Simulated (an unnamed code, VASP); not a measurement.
SnO2: VASP beside the unnamed code

```xyz
3
Lattice="3.0621 0.0000 0.0000 -1.5311 2.6519 0.0000 0.0000 0.0000 28.8864" Properties=species:S:1:pos:R:3 pbc="T T T"
Sn    0.0000    1.7679    9.0000
O     1.5311    0.8840   10.2075
O     1.5311    0.8840    7.7925
```

Alike in both runs: task single point; functional r2SCAN; k mesh 12 × 12 × 1; no spin polarisation.

|  | VASP | unnamed code |
| --- | --- | --- |
| version | VASP 6.6.1 | unnamed code |
| potentials or method | VASP PAW PBE potentials, release 64 (Sn_d, O) | plane waves, PAW |
| plane-wave cutoff (eV) | 520 | 500 |
| occupations | gaussian, width 0.01 eV | fixed |
| valence electrons in the cell | 26 | 26 |

|  | VASP | unnamed code | unnamed code less VASP |
| --- | --- | --- | --- |
| gap on the k mesh at the Fermi level (eV) | 1.02 | 1.04 | +0.019 |
| rms of the force components (eV/Å) | 0.053 | 0.001 | -0.0520 |

VASP's potentials were made for PBE, not for r2SCAN. Atom by atom the forces differ by 0.052 eV/Å (rms over components).

Cost of the runs:

- unnamed code: 22 s of wall time on 1 thread of an AMD EPYC 7R13 (Zen 3), started by `dft run input.yaml --threads 1 --pin off --max-ram 29491MiB --backend cpu --events-out ev --progress --plain --runs-dir out`.

Each run was timed once on a shared host, so it is rough. A run may also have computed things that aren't shown. The unnamed code was a development build.
